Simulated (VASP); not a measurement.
Write the native input for VASP 6.6.1 that does the following.

| Quantity | Value |
| --- | --- |
| Task | single point |
| Functional | PBE-based screened hybrid with 25 % exact exchange |
| Potentials or basis | VASP PAW PBE potentials, release 64 (Hf_pv, O) |
| Cutoff | 520 eV |
| k mesh | 5 × 5 × 5 |
| Occupations | fermi-dirac, width 0.05 eV |
| Spin | no spin polarisation |
| Dipole correction | no |
| Grid for exact exchange (PRECFOCK) | Normal |
| Share of exact exchange | 0.25 |
| Further INCAR settings | ALGO = Normal; EDIFF = 1e-06; NBANDS = 18 |
| Screening parameter | 0.6 1/Å |

Crystal: HfO2.

```
Hf O
1.0
     0.00000    2.55750    2.55750
     2.55750    0.00000    2.55750
     2.55750    2.55750    0.00000
Hf O
1 2
Direct
  0.00000 0.00000 0.00000
  0.75000 0.75000 0.75000
  0.25000 0.25000 0.25000
```

The input as run:

POSCAR

```
HfO2
1.0
    0.0000000000      2.5575000000      2.5575000000
    2.5575000000      0.0000000000      2.5575000000
    2.5575000000      2.5575000000      0.0000000000
Hf O
1 2
Direct
    0.0000000000      0.0000000000      0.0000000000
    0.7500000000      0.7500000000      0.7500000000
    0.2500000000      0.2500000000      0.2500000000
```

INCAR.step1

```
PREC = Accurate
ENCUT = 520
EDIFF = 1E-5
ISMEAR = -1
SIGMA = 0.05
LREAL = False
LASPH = True
NELM = 100
ALGO = Normal
ISIF = 2
LWAVE = True
LCHARG = False
GGA = PE
NBANDS = 18
```

INCAR.step2

```
PREC = Accurate
ENCUT = 520
EDIFF = 1E-6
ISMEAR = -1
SIGMA = 0.05
LREAL = False
LASPH = True
NELM = 100
ALGO = Normal
ISIF = 2
LWAVE = False
LCHARG = False
GGA = PE
LHFCALC = True
AEXX = 0.25
HFSCREEN = 0.6
PRECFOCK = Normal
ISTART = 1
NBANDS = 18
```

KPOINTS

```
Automatic mesh
0
Gamma
  5 5 5
```

Potentials or basis: VASP PAW PBE potentials, release 64 (Hf_pv, O).

Command:

```bash
$ cat potpaw_PBE.64/Hf_pv/POTCAR potpaw_PBE.64/O/POTCAR > POTCAR
$ cp INCAR.step1 INCAR
$ mpirun -np 1 vasp_std > vasp.out
$ cp INCAR.step2 INCAR
$ mpirun -np 1 vasp_std > vasp.out
```

It gave:

| Item | Value |
| --- | --- |
| Pressure | -11.6 GPa |
| Band gap on the k mesh | 4.77 eV (least direct gap 5.06 eV) |

Caveat: the k points lie up to 0.43 Å⁻¹ apart; the PAW data sets were made with another functional, which shifts forces and pressure a little; spin-orbit coupling is left out, which moves the levels of the heavy elements; an odd mesh through Γ misses points on the zone boundary, where band edges can lie.

Wall time 35 min on 1 thread of AMD EPYC 7R43 64-Core Processor (Zen 3), with other jobs on the host, peak memory 0.24 GiB.
